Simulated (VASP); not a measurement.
# Mg (Pmm2) in VASP: single point with PBEsol

Aim: the single point of Mg with PBEsol.

Program: VASP 6.6.1. These are calculated values, not measurements. Logs are shortened: lines on timing, memory, paths and dates and some standing lists are left out, and cuts for length are marked.

**1. The cell of the first run**

Symmetry: Pmm2, No. 25, orthorhombic system. The conventional cell has a = 3.026 Å, b = 5.089 Å, c = 5.794 Å, α = 90.00°, β = 90.00°, γ = 90.00°. Within 4.0 Å of Mg (site symmetry mm2) lie 8 Mg at 3.03 to 3.17 Å. Mg (site symmetry mm2) has 8 Mg at 3.03 to 3.35 Å within 4.0 Å. Mg (site symmetry mm2) has 10 Mg at 3.03 to 3.35 Å within 4.0 Å.

**2. Single point, PBEsol**

Contents of INCAR:

```
PREC     = Accurate       # precision mode
ENCUT    = 600            # plane-wave cutoff, eV
EDIFF    = 1E-6           # SCF threshold, eV
ISMEAR   = -1             # smearing method
SIGMA    = 0.05           # smearing width, eV
LREAL    = False          # projectors in reciprocal space
LASPH    = True           # aspherical terms in the spheres
NELM     = 120            # most SCF steps
ALGO     = Normal         # electronic algorithm
ISIF     = 2              # what is computed and relaxed
LWAVE    = False          # write WAVECAR
LCHARG   = False          # write CHGCAR
GGA      = PS             # functional
NBANDS   = 10             # bands
GGA_COMPAT= False
```

Contents of KPOINTS:

```
Automatic mesh
0
Gamma
  8 5 4
```

Contents of POSCAR:

```
Mg
1.0
    3.0257340000      0.0000000000      0.0000000000
    0.0000000000      5.0893230000      0.0000000000
    0.0000000000      0.0000000000      5.7935080000
Mg
3
Direct
    0.0000000000      0.0000000000      0.6580850000
    0.0000000000      0.5000000000      0.3328500000
    0.5000000000      0.5000000000      0.8491830000
```

Potentials or basis: VASP PAW PBE potentials, release 64 (Mg).

Launch:

```bash
$ cat potpaw_PBE.64/Mg/POTCAR > POTCAR
$ mpirun -np 1 vasp_std > vasp.out
```

OUTCAR:

```text
PREC = Accurate
   ENCUT = 600
   EDIFF = 1E-6
   ISMEAR = -1
   LREAL = False
   LASPH = True
   NELM = 120
   ISIF = 2
   GGA = PS

 ion  position               nearest neighbor table
   1  0.000  0.000  0.658-   3 3.16   3 3.16   3 3.16   3 3.16   2 3.17   2 3.17
   2  0.000  0.500  0.333-   1 3.17   1 3.17   3 3.18   3 3.18   3 3.35   3 3.35
   3  0.500  0.500  0.849-   1 3.16   1 3.16   1 3.16   1 3.16   2 3.18   2 3.18   2 3.35   2 3.35

  LATTYP: Found a simple orthorhombic cell.
 ALAT       =     3.0257340000
 B/A-ratio  =     1.6820126951
 C/A-ratio  =     1.9147446537

  Lattice vectors:

 A1 = (   3.0257340000,   0.0000000000,   0.0000000000)
 A2 = (   0.0000000000,   5.0893230000,   0.0000000000)
 A3 = (   0.0000000000,   0.0000000000,   5.7935080000)

Analysis of symmetry for initial positions (statically):
=====================================================================
 Subroutine PRICEL returns:
 Original cell was already a primitive cell.

 Routine SETGRP: Setting up the symmetry group for a
 simple orthorhombic supercell.

 Subroutine GETGRP returns: Found  4 space group operations
 (whereof  4 operations were pure point group operations)
 out of a pool of  8 trial point group operations.

The static configuration has the point symmetry C_2v.

Analysis of symmetry for dynamics (positions and initial velocities):
=====================================================================
 Subroutine PRICEL returns:
 Original cell was already a primitive cell.

 Routine SETGRP: Setting up the symmetry group for a
 simple orthorhombic supercell.

 Subroutine GETGRP returns: Found  4 space group operations
 (whereof  4 operations were pure point group operations)
 out of a pool of  8 trial point group operations.

The dynamic configuration has the point symmetry C_2v.

 Subroutine INISYM returns: Found  4 space group operations
 (whereof  4 operations are pure point group operations),
 and found     1 'primitive' translations

----------------------------------------------------------------------------------------

                                     Primitive cell

  volume of cell :      89.2139

  direct lattice vectors                    reciprocal lattice vectors
     3.025734000  0.000000000  0.000000000     0.330498319  0.000000000  0.000000000
     0.000000000  5.089323000  0.000000000     0.000000000  0.196489789  0.000000000
     0.000000000  0.000000000  5.793508000     0.000000000  0.000000000  0.172606994

  length of vectors
     3.025734000  5.089323000  5.793508000     0.330498319  0.196489789  0.172606994

  position of ions in fractional coordinates (direct lattice)
     0.000000000  0.000000000  0.658085000
     0.000000000  0.500000000  0.332850000
     0.500000000  0.500000000  0.849183000

  ion indices of the primitive-cell ions
   primitive index   ion index
                 1           1
                 2           2
                 3           3

----------------------------------------------------------------------------------------

 KPOINTS: Automatic mesh

Automatic generation of k-mesh.
 Grid dimensions read from file:
 generate k-points for:    8    5    4

 Generating k-lattice:

  Cartesian coordinates                     Fractional coordinates (reciprocal lattice)
     0.041312290  0.000000000  0.000000000     0.125000000  0.000000000  0.000000000
     0.000000000  0.039297958  0.000000000     0.000000000  0.200000000  0.000000000
     0.000000000  0.000000000  0.043151748     0.000000000  0.000000000  0.250000000

  Length of vectors
     0.041312290  0.039297958  0.043151748

  Shift w.r.t. Gamma in fractional coordinates (k-lattice)
     0.000000000  0.000000000  0.000000000

 Subroutine IBZKPT returns following result:
 ===========================================

 Found     45 irreducible k-points:

 Following reciprocal coordinates:
            Coordinates               Weight
  0.000000  0.000000  0.000000      1.000000
  0.125000  0.000000  0.000000      2.000000
  0.250000  0.000000  0.000000      2.000000
  0.375000  0.000000  0.000000      2.000000
  0.500000  0.000000  0.000000      1.000000
  0.000000  0.200000  0.000000      2.000000
[... 16 lines left out ...]
  0.250000  0.200000  0.250000      8.000000
  0.375000  0.200000  0.250000      8.000000
 [... further k-points ...]
   k-points           NKPTS =     45   k-points in BZ     NKDIM =     45   number of bands    NBANDS=     10
   number of dos      NEDOS =    301   number of ions     NIONS =      3
   total plane-waves  NPLWV =  48384
   dimension x,y,z NGX =    24 NGY =   42 NGZ =   48
   dimension x,y,z NGXF=    48 NGYF=   84 NGZF=   96
   ions per type =               3
   NGX,Y,Z   is equivalent  to a cutoff of  13.19, 13.72, 13.77 a.u.
   NGXF,Y,Z  is equivalent  to a cutoff of  26.37, 27.44, 27.55 a.u.
 SYSTEM =  unknown system
   PREC   = accura    normal or accurate (medium, high low for compatibility)
   ISTART =      0    job   : 0-new  1-cont  2-samecut
   ICHARG =      2    charge: 1-file 2-atom 10-const
   ISPIN  =      1    spin polarized calculation?
   LNONCOLLINEAR =      F non collinear calculations
   LSORBIT =      F    spin-orbit coupling
   LASPH  =      T    aspherical Exc in radial PAW
   ENCUT  =  600.0 eV  44.10 Ry    6.64 a.u.   6.04 10.16 11.57*2*pi/ulx,y,z
   NELM   =    120;   NELMIN=  2; NELMDL= -5     # of ELM steps
   EDIFF  = 0.1E-05   stopping-criterion for ELM
   LREAL  =      F    real-space projection
   EDIFFG = 0.1E-04   stopping-criterion for IOM
   NSW    =      0    number of steps for IOM
   IBRION =     -1    ionic relax: 0-MD 1-quasi-New 2-CG
   NFREE  =      0    steps in history (QN), initial steepest desc. (CG)
   ISIF   =      2    stress and relaxation
   ISYM   =      2    0-nonsym 1-usesym 2-fastsym
   POTIM  = 0.5000    time-step for ionic-motion
   TEBEG  =    0.0;   TEEND  =   0.0 temperature during run
   PSTRESS=    0.0 pullay stress
   NELECT =       6.0000    total number of electrons
   NUPDOWN=      -1.0000    fix difference up-down
   EMIN   =  10.00;   EMAX   =-10.00  energy-range for DOS
   EFERMI =   0.00;   METHOD = LEGACY
   ISMEAR =    -1;   SIGMA  =   0.05  broadening in eV -4-tet -1-fermi 0-gaus
   EFERMI_NEDOS =   21; number of points for ismear=-14 and -15
   IALGO  =     38    algorithm
   IMIX   =      4    mixing-type and parameters
     AMIX     =   0.40;   BMIX     =  1.00
     AMIX_MAG =   1.60;   BMIX_MAG =  1.00
  volume/ion in A,a.u.               =      29.74       200.68
  Fermi-wavevector in a.u.,A,eV,Ry     =   0.665755  1.258095  6.030507  0.443230
  Thomas-Fermi vector in A             =   1.739847
   LORBIT       =      0    0 simple, 1 ext, 2 COOP (PROOUT), +10 PAW based schemes
   GGA     = PS    functional components
   LHFCALC =     F    Hartree Fock is set to
   AEXX    =    0.0000 exact exchange contribution
   IVDW    =     0    specifies the selected vdW correction
   LEPSILON=     F    determine dielectric tensor
   LRPA    =     F    only Hartree local field effects (RPA)
 non-spin polarized calculation
  energy-cutoff  :      600.00
  volume of cell :       89.21
 maximum number of plane-waves:      3008
   NGX = 13   NGY = 21   NGZ = 23

 number of electron       6.0000000 magnetization

 Free energy of the ion-electron system (eV)
  ---------------------------------------------------
  ext. energy  EPLUGINS =         0.00000000
  ---------------------------------------------------
  free energy    TOTEN  =        -4.29570823 eV

  energy without entropy =       -4.28216099  energy(sigma->0) =       -4.28893461

 E-fermi :   1.2548     XC(G=0):  -7.6107

 val. band max:        1.2442961469   @ k =   0.3750   0.0000   0.0000
 cond. band min:       1.2801446758   @ k =   0.5000   0.4000   0.2500
 fundamental gap:      0.0358485289
 Fermi energy:         1.2547940251

 k-point     1 :       0.0000    0.0000    0.0000
  band No.  band energies     occupation
      1      -4.8573      2.00000
      2      -0.4767      2.00000
      3      -0.2485      2.00000
      4       0.5846      2.00000
      5       1.6357      0.00098
      6       4.8532      0.00000
      7       5.5764      0.00000
      8       5.6821      0.00000
      9       6.5363      0.00000
     10      10.6309      0.00000

 k-point     2 :       0.1250    0.0000    0.0000
  band No.  band energies     occupation
      1      -4.6004      2.00000
      2      -0.2317      2.00000
      3      -0.0018      2.00000
      4       0.8195      1.99967
      5       1.8755      0.00001
      6       5.0843      0.00000
      7       5.7090      0.00000
      8       5.8221      0.00000
      9       6.5101      0.00000
     10       8.1535      0.00000

 k-point     3 :       0.2500    0.0000    0.0000
  band No.  band energies     occupation
      1      -3.8345      2.00000
      2       0.4957      2.00000
      3       0.7275      1.99995
      4       1.5245      0.00904
      5       2.5333      0.00000
      6       4.0160      0.00000
      7       5.7728      0.00000
      8       6.5581      0.00000
      9       6.7341      0.00000
     10       7.9454      0.00000

 k-point     4 :       0.3750    0.0000    0.0000
  band No.  band energies     occupation
      1      -2.5737      2.00000
      2       1.2443      1.10459
      3       1.6785      0.00042
      4       2.0173      0.00000
      5       2.6990      0.00000
      6       3.7880      0.00000
      7       5.6665      0.00000
      8       6.2082      0.00000
      9       6.4334      0.00000
     10       7.0252      0.00000

 k-point     5 :       0.5000    0.0000    0.0000
  band No.  band energies     occupation
      1      -0.9154      2.00000
      2      -0.7683      2.00000
      3       2.8557      0.00000
      4       3.2488      0.00000
      5       3.9241      0.00000
      6       3.9518      0.00000
      7       4.1577      0.00000
      8       4.5721      0.00000
      9       5.8852      0.00000
     10       6.0059      0.00000

 k-point     6 :       0.0000    0.2000    0.0000
  band No.  band energies     occupation
      1      -4.6433      2.00000
      2      -1.2398      2.00000
      3      -0.0470      2.00000
      4       0.0677      2.00000
      5       3.3264      0.00000
      6       3.5045      0.00000
      7       4.1636      0.00000
      8       7.5720      0.00000
      9       8.3490      0.00000
     10      10.8048      0.00000
[... 183 lines left out ...]
 k-point    21 :       0.0000    0.2000    0.2500
  band No.  band energies     occupation
      1      -4.4151      2.00000
      2      -1.9641      2.00000
      3      -0.8209      2.00000
      4       1.7138      0.00021
      5       2.5178      0.00000
      6       3.7059      0.00000
      7       5.9973      0.00000
      8       6.3536      0.00000
      9       8.8318      0.00000
     10      10.0294      0.00000

 k-point    22 :       0.1250    0.2000    0.2500
  band No.  band energies     occupation
      1      -4.1595      2.00000
      2      -1.7134      2.00000
      3      -0.5768      2.00000
      4       1.9501      0.00000
      5       2.7526      0.00000
      6       3.9276      0.00000
      7       6.1916      0.00000
      8       6.4094      0.00000
      9       7.9905      0.00000
     10       8.9723      0.00000

 k-point    23 :       0.2500    0.2000    0.2500
  band No.  band energies     occupation
      1      -3.3973      2.00000
      2      -0.9673      2.00000
      3       0.1482      2.00000
      4       2.6494      0.00000
      5       3.3756      0.00000
      6       4.2381      0.00000
      7       4.9360      0.00000
      8       6.7480      0.00000
      9       7.0644      0.00000
     10       7.5506      0.00000

 k-point    24 :       0.3750    0.2000    0.2500
  band No.  band energies     occupation
      1      -2.1435      2.00000
      2       0.2453      2.00000
      3       1.2422      1.12482
      4       1.8896      0.00001
      5       3.7196      0.00000
      6       4.1317      0.00000
      7       4.8354      0.00000
      8       5.3687      0.00000
      9       6.0487      0.00000
     10       7.7047      0.00000

 [... further k-points ...]

------------------------ aborting loop because EDIFF is reached ----------------------------------------

  FORCE on cell =-STRESS in cart. coord.  units (eV):
  Direction    XX          YY          ZZ          XY          YZ          ZX
  --------------------------------------------------------------------------------------
  -------------------------------------------------------------------------------------
  Total       -0.4944707     -0.7690633     -1.1465891      0.0000000      0.0000000      0.0000000
  in kB       -8.8801187    -13.8114829    -20.5914072      0.0000000      0.0000000      0.0000000
  external PRESSURE =     -14.4276696 kB  Pullay stress =       0.0000000 kB

 VOLUME and BASIS-vectors are now :
 -----------------------------------------------------------------------------
  energy-cutoff  :      600.00
  volume of cell :       89.21
      direct lattice vectors                 reciprocal lattice vectors
     3.025734000  0.000000000  0.000000000     0.330498319  0.000000000  0.000000000
     0.000000000  5.089323000  0.000000000     0.000000000  0.196489789  0.000000000
     0.000000000  0.000000000  5.793508000     0.000000000  0.000000000  0.172606994

 POSITION                                       TOTAL-FORCE (eV/Angst)
 -----------------------------------------------------------------------------------
      0.00000      0.00000      3.81262         0.000000      0.000000      0.058107
      0.00000      2.54466      1.92837         0.000000      0.000000     -0.030851
      1.51287      2.54466      4.91975         0.000000      0.000000     -0.027256
 -----------------------------------------------------------------------------------
    total drift:                               -0.000000     -0.000000     -0.000018

  FREE ENERGIE OF THE ION-ELECTRON SYSTEM (eV)
  ---------------------------------------------------
  free  energy   TOTEN  =        -4.2957082295 eV

  energy  without entropy=       -4.2821609936  energy(sigma->0) =       -4.28893461
```

It took 29 s on 1 thread of Intel Xeon 8481C, shared host; peak memory 0.22 GiB.

What came out:

| Item | Value |
| --- | --- |
| Free energy | -4.2957 eV |
| Pressure | -1.4 GPa |
| Largest force | 0.058 eV/Å |
| Band gap on the k mesh | zero (bands 3 and 4 overlap by 2.89 eV) |

Forces in eV/Å, atoms in the order of the input:
```
Mg   0.000  0.000  0.058
Mg   0.000  0.000 -0.031
Mg   0.000  0.000 -0.027
```

Stress tensor (GPa, compression positive):
```
-0.89  0.00  0.00
 0.00 -1.38  0.00
 0.00  0.00 -2.06
```

Levels at points of the mesh, in eV from the Fermi level:
| k point | band 1 | band 2 | band 3 | band 4 | band 5 | band 6 | band 7 |
| --- | --- | --- | --- | --- | --- | --- | --- |
| (0.00, 0.00, 0.00) | -6.11 | -1.73 | -1.50 | -0.67 | 0.38 | 3.60 | 4.32 |
| (0.50, 0.00, 0.00) | -2.17 | -2.02 | 1.60 | 1.99 | 2.67 | 2.70 | 2.90 |
| (0.00, 0.00, 0.50) | -5.51 | -4.25 | -0.25 | 0.56 | 1.49 | 1.78 | 4.01 |
| (0.50, 0.00, 0.50) | -1.63 | -1.46 | -0.29 | -0.24 | 3.30 | 3.72 | 4.19 |

Caveat: the PAW data sets were made with another functional, which shifts forces and pressure a little.

The gap in the log of VASP goes by the Fermi energy; the results here count the filled bands.